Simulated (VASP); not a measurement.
**GaPH2: single point with PBE+D3(BJ)**

GaPH2, a slab with vacuum:

```xyz
4
Lattice="4.1110 0.0000 0.0000 -2.0555 3.5602 0.0000 0.0000 0.0000 32.0000" Properties=species:S:1:pos:R:3 pbc="T T T"
Ga    0.0000    2.3735   16.3698
P     2.0555    1.1867   15.6482
H     0.0000    2.3735   17.8052
H     2.0555    1.1867   14.3372
```

```
Program             : VASP 6.6.1
Task                : single point
Functional          : PBE
Dispersion          : D3(BJ)
Potentials or basis : VASP PAW PBE potentials, release 64 (Ga_d, P, H)
Cutoff              : 400 eV
k mesh              : 9 × 9 × 1
Occupations         : gaussian, width 0.02 eV
Spin                : no spin polarisation
```

```
Largest force              : 2.943 eV/Å
Band gap on the k mesh     : 1.77 eV
Dispersion energy per atom : -0.079 eV
```

Forces on the atoms (eV/Å):
```
Ga   0.000  0.000 -2.183
P    0.000  0.000  2.913
H    0.000  0.000  2.213
H    0.000  0.000 -2.943
```

Levels at points of the mesh, in eV from the valence-band top:
```
           k point  band 7  band 8  band 9  band 10  band 11  band 12  band 13  band 14
(0.00, 0.00, 0.00)   -5.72   -1.77    0.00     0.00     1.77     4.43     5.07     5.07
```

Wall time 4.1 min on 1 thread of Intel Xeon 8481C, on a shared host, peak memory 0.44 GiB.
